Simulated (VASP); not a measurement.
# TlBr (Pm-3m) in VASP: single point with HSE06

Aim: the single point of TlBr with HSE06.

Everything below comes from runs of VASP 6.6.1. Logs are shortened: lines on timing, memory, paths and dates and some standing lists are left out, and cuts for length are marked.

## Step 1: The cell of the first run

Symmetry: Pm-3m, No. 221, cubic system. Conventional cell: a = 3.946 Å, b = 3.946 Å, c = 3.946 Å, α = 90.00°, β = 90.00°, γ = 90.00°. Tl (site symmetry m-3m) has 8 Br at 3.42 Å and 6 Tl at 3.95 Å within 4.5 Å. Br (site symmetry m-3m) has 8 Tl at 3.42 Å and 6 Br at 3.95 Å within 4.5 Å.

## Step 2: Single point, HSE06, non-collinear spin, zero start, spin-orbit coupling

File POSCAR:

```
TlBr
1.0
    3.9461936984      0.0000000000      0.0000000000
    0.0000000000      3.9461936984      0.0000000000
    0.0000000000      0.0000000000      3.9461936984
Tl Br
1 1
Direct
    0.0000000000      0.0000000000      0.0000000000
    0.5000000000      0.5000000000      0.5000000000
```

File INCAR.step1:

```
SYSTEM = TlBr
PREC = Accurate ; ENCUT = 400
EDIFF = 1E-5 ; ISMEAR = 0
SIGMA = 0.01 ; LREAL = .FALSE.
LASPH = .TRUE. ; NELM = 200
ALGO = Normal ; ISIF = 2
LWAVE = .TRUE. ; MAGMOM = 0 0 0 0 0 0
LORBIT = 11 ; LSORBIT = .TRUE.
GGA_COMPAT = .FALSE. ; LORBMOM = .TRUE.
NBANDS = 32 ; GGA = PE
```

File INCAR.step2:

```
SYSTEM = TlBr
PREC = Accurate ; ENCUT = 400
EDIFF = 1E-6 ; ISMEAR = 0
SIGMA = 0.01 ; LREAL = .FALSE.
LASPH = .TRUE. ; NELM = 200
ALGO = Normal ; ISIF = 2
LWAVE = .FALSE. ; LCHARG = .TRUE.
MAGMOM = 0 0 0 0 0 0 ; LORBIT = 11
LSORBIT = .TRUE. ; GGA_COMPAT = .FALSE.
LORBMOM = .TRUE. ; GGA = PE
LHFCALC = .TRUE. ; HFSCREEN = 0.2079
PRECFOCK = Normal ; LVHAR = .TRUE.
NBANDS = 32 ; ISTART = 1
```

File KPOINTS:

```
regular mesh
0
G
  4 4 4
  0 0 0
```

Potentials or basis: VASP PAW PBE potentials, release 64 (Tl_d, Br).

The run is started by

```sh
> cat potpaw_PBE.64/Tl_d/POTCAR potpaw_PBE.64/Br/POTCAR > POTCAR
> cp INCAR.step1 INCAR
> mpirun -np 1 vasp_ncl > vasp.out
> cp INCAR.step2 INCAR
> mpirun -np 1 vasp_ncl > vasp.out
```

OUTCAR:

```text
SYSTEM = TlBr
   PREC = Accurate
   ENCUT = 400
   EDIFF = 1E-6
   ISMEAR = 0
   LREAL = .FALSE.
   LASPH = .TRUE.
   NELM = 200
   ISIF = 2
   LORBIT = 11
   LSORBIT = .TRUE.
   GGA = PE
   LHFCALC = .TRUE.
   HFSCREEN = 0.2079
   PRECFOCK = Normal
   ISTART = 1

 ion  position               nearest neighbor table
   1  0.000  0.000  0.000-   2 3.42   2 3.42   2 3.42   2 3.42   2 3.42   2 3.42   2 3.42   2 3.42

   2  0.500  0.500  0.500-   1 3.42   1 3.42   1 3.42   1 3.42   1 3.42   1 3.42   1 3.42   1 3.42

  LATTYP: Found a simple cubic cell.
 ALAT       =     3.9461936984

  Lattice vectors:

 A1 = (   3.9461936984,   0.0000000000,   0.0000000000)
 A2 = (   0.0000000000,   3.9461936984,   0.0000000000)
 A3 = (   0.0000000000,   0.0000000000,   3.9461936984)

Analysis of symmetry for initial positions (statically):
=====================================================================
 Subroutine PRICEL returns:
 Original cell was already a primitive cell.

 Routine SETGRP: Setting up the symmetry group for a
 simple cubic supercell.

 Subroutine GETGRP returns: Found 48 space group operations
 (whereof 48 operations were pure point group operations)
 out of a pool of 48 trial point group operations.

The static configuration has the point symmetry O_h .

Analysis of symmetry for dynamics (positions and initial velocities):
=====================================================================
 Subroutine PRICEL returns:
 Original cell was already a primitive cell.

 Routine SETGRP: Setting up the symmetry group for a
 simple cubic supercell.

 Subroutine GETGRP returns: Found 48 space group operations
 (whereof 48 operations were pure point group operations)
 out of a pool of 48 trial point group operations.

The dynamic configuration has the point symmetry O_h .

Analysis of structural, dynamic, and magnetic symmetry:
=====================================================================
 Subroutine PRICEL returns:
 Original cell was already a primitive cell.

 Routine SETGRP: Setting up the symmetry group for a
 simple cubic supercell.

 Subroutine GETGRP returns: Found 48 space group operations
 (whereof 48 operations were pure point group operations)
 out of a pool of 48 trial point group operations.

The overall configuration has the point symmetry O_h .

 Subroutine INISYM returns: Found 48 space group operations
 (whereof 48 operations are pure point group operations),
 and found     1 'primitive' translations

----------------------------------------------------------------------------------------

                                     Primitive cell

  volume of cell :      61.4519

  direct lattice vectors                    reciprocal lattice vectors
     3.946193698  0.000000000  0.000000000     0.253408747  0.000000000  0.000000000
     0.000000000  3.946193698  0.000000000     0.000000000  0.253408747  0.000000000
     0.000000000  0.000000000  3.946193698     0.000000000  0.000000000  0.253408747

  length of vectors
     3.946193698  3.946193698  3.946193698     0.253408747  0.253408747  0.253408747

  position of ions in fractional coordinates (direct lattice)
     0.000000000  0.000000000  0.000000000
     0.500000000  0.500000000  0.500000000

  ion indices of the primitive-cell ions
   primitive index   ion index
                 1           1
                 2           2

----------------------------------------------------------------------------------------

 KPOINTS: regular mesh

Automatic generation of k-mesh.
 Grid dimensions read from file:
 generate k-points for:    4    4    4

 Generating k-lattice:

  Cartesian coordinates                     Fractional coordinates (reciprocal lattice)
[... 92 lines left out ...]

 number of electron      20.0000009 magnetization       0.0000000      0.0000000      0.0000000

 number of electron      20.0000009 magnetization      -0.0000000     -0.0000000     -0.0000000

 Free energy of the ion-electron system (eV)
  ---------------------------------------------------
  ext. energy  EPLUGINS =         0.00000000
  ---------------------------------------------------
  free energy    TOTEN  =        -6.76418108 eV

  energy without entropy =       -6.76418108  energy(sigma->0) =       -6.76418108

 E-fermi :   2.2670     XC(G=0):  -7.5567

 val. band max:        2.2067347102   @ k =   0.5000   0.0000   0.0000
 cond. band min:       4.1297704350   @ k =   0.5000   0.5000   0.5000
 fundamental gap:      1.9230357248
 Fermi energy:         2.2670383656

 k-point     1 :       0.0000    0.0000    0.0000
  band No.  band energies     occupation
      1     -13.1248      1.00000
      2     -13.1248      1.00000
      3     -10.5933      1.00000
      4     -10.5933      1.00000
      5     -10.5933      1.00000
      6     -10.5933      1.00000
[... 339 lines left out ...]
     31      16.4002      0.00000
     32      16.4002      0.00000

------------------------ aborting loop because EDIFF is reached ----------------------------------------

  FORCE on cell =-STRESS in cart. coord.  units (eV):
  Direction    XX          YY          ZZ          XY          YZ          ZX
  --------------------------------------------------------------------------------------
  -------------------------------------------------------------------------------------
  Total        0.5717414      0.5717414      0.5717414      0.0000000      0.0000000     -0.0000000
  in kB       14.9064769     14.9064769     14.9064769      0.0000000      0.0000000     -0.0000000
  external PRESSURE =      14.9064769 kB  Pullay stress =       0.0000000 kB

 VOLUME and BASIS-vectors are now :
 -----------------------------------------------------------------------------
  energy-cutoff  :      400.00
  volume of cell :       61.45
      direct lattice vectors                 reciprocal lattice vectors
     3.946193698  0.000000000  0.000000000     0.253408747  0.000000000  0.000000000
     0.000000000  3.946193698  0.000000000     0.000000000  0.253408747  0.000000000
     0.000000000  0.000000000  3.946193698     0.000000000  0.000000000  0.253408747

 POSITION                                       TOTAL-FORCE (eV/Angst)
 -----------------------------------------------------------------------------------
      0.00000      0.00000      0.00000         0.000000      0.000000      0.000000
      1.97310      1.97310      1.97310         0.000000      0.000000      0.000000
 -----------------------------------------------------------------------------------
    total drift:                               -0.000001     -0.000001     -0.000001

  FREE ENERGIE OF THE ION-ELECTRON SYSTEM (eV)
  ---------------------------------------------------
  free  energy   TOTEN  =        -6.7641810756 eV

  energy  without entropy=       -6.7641810756  energy(sigma->0) =       -6.76418108

 orbital moment (x)

 # of ion     p       d       tot
 ----------------------------------------
  1        -0.000   0.000   0.000
  2         0.000  -0.000  -0.000
 ----------------------------------------
            0.000  -0.000  -0.000

 orbital moment (y)

 # of ion     p       d       tot
 ----------------------------------------
  1        -0.000   0.000   0.000
  2         0.000  -0.000  -0.000
 ----------------------------------------
            0.000  -0.000  -0.000

 orbital moment (z)

 # of ion     p       d       tot
 ----------------------------------------
  1        -0.000   0.000   0.000
  2         0.000  -0.000  -0.000
 ----------------------------------------
            0.000  -0.000  -0.000

 Spin-Orbit-Coupling matrix elements

 Ion:    1  E_soc:     -0.3469012
 l=   1
     0.0000000    -0.0105206    -0.0105206
    -0.0105206     0.0000000    -0.0105206
    -0.0105206    -0.0105206     0.0000000
 l=   2
     0.0000000    -0.0093872     0.0000000    -0.0093872    -0.0379091
    -0.0093872     0.0000000    -0.0284318    -0.0093872    -0.0094773
     0.0000000    -0.0284318     0.0000000    -0.0284318     0.0000000
    -0.0093872    -0.0093872    -0.0284318     0.0000000    -0.0094773
    -0.0379091    -0.0094773     0.0000000    -0.0094773     0.0000000
 l=   3
     0.0000000     0.0000000     0.0000000     0.0000000     0.0000000     0.0000000     0.0000000
     0.0000000     0.0000000     0.0000000     0.0000000     0.0000000     0.0000000     0.0000000
     0.0000000     0.0000000     0.0000000     0.0000000     0.0000000     0.0000000     0.0000000
     0.0000000     0.0000000     0.0000000     0.0000000     0.0000000     0.0000000     0.0000000
     0.0000000     0.0000000     0.0000000     0.0000000     0.0000000     0.0000000     0.0000000
     0.0000000     0.0000000     0.0000000     0.0000000     0.0000000     0.0000000     0.0000000
     0.0000000     0.0000000     0.0000000     0.0000000     0.0000000     0.0000000     0.0000000

 Ion:    2  E_soc:     -0.0566341
 l=   1
     0.0000000    -0.0094388    -0.0094388
    -0.0094388     0.0000000    -0.0094388
    -0.0094388    -0.0094388     0.0000000
 l=   2
     0.0000000    -0.0000005     0.0000000    -0.0000005     0.0000003
    -0.0000005     0.0000000     0.0000002    -0.0000005     0.0000001
     0.0000000     0.0000002     0.0000000     0.0000002     0.0000000
    -0.0000005    -0.0000005     0.0000002     0.0000000     0.0000001
     0.0000003     0.0000001     0.0000000     0.0000001     0.0000000
 l=   3
     0.0000000     0.0000000     0.0000000     0.0000000     0.0000000     0.0000000     0.0000000
     0.0000000     0.0000000     0.0000000     0.0000000     0.0000000     0.0000000     0.0000000
     0.0000000     0.0000000     0.0000000     0.0000000     0.0000000     0.0000000     0.0000000
     0.0000000     0.0000000     0.0000000     0.0000000     0.0000000     0.0000000     0.0000000
     0.0000000     0.0000000     0.0000000     0.0000000     0.0000000     0.0000000     0.0000000
     0.0000000     0.0000000     0.0000000     0.0000000     0.0000000     0.0000000     0.0000000
     0.0000000     0.0000000     0.0000000     0.0000000     0.0000000     0.0000000     0.0000000

 total charge

# of ion       s       p       d       tot
------------------------------------------
    1        1.338   0.120   9.688  11.146
    2        1.609   3.275   0.007   4.891
--------------------------------------------------
tot          2.947   3.395   9.695  16.037

 magnetization (x)

# of ion       s       p       d       tot
------------------------------------------
    1        0.000  -0.000  -0.000   0.000
    2       -0.000   0.000  -0.000   0.000
--------------------------------------------------
tot          0.000   0.000  -0.000   0.000

 magnetization (y)

# of ion       s       p       d       tot
------------------------------------------
    1       -0.000  -0.000   0.000  -0.000
    2       -0.000   0.000   0.000   0.000
--------------------------------------------------
tot         -0.000   0.000   0.000  -0.000

 magnetization (z)

# of ion       s       p       d       tot
------------------------------------------
    1        0.000  -0.000  -0.000   0.000
    2       -0.000   0.000   0.000   0.000
--------------------------------------------------
tot          0.000   0.000   0.000   0.000
```

Run time: 18 min. Hardware: 1 thread of Intel Xeon 6975P-C (Granite Rapids), shared host; peak memory 0.36 GiB.

Results:

* Free energy: -6.7642 eV
* Pressure: 1.5 GPa
* Net moment: 0.00 μB per cell
* Valence electrons inside the program's atomic spheres: Tl 11.15; Br 4.89

Moments on the atoms (μB; x, y, z):
```
Tl  0.00 0.00 0.00
Br  0.00 0.00 0.00
```

Caveat: the k points lie up to 0.40 Å⁻¹ apart; the PAW data sets were made with another functional, which shifts forces and pressure a little.
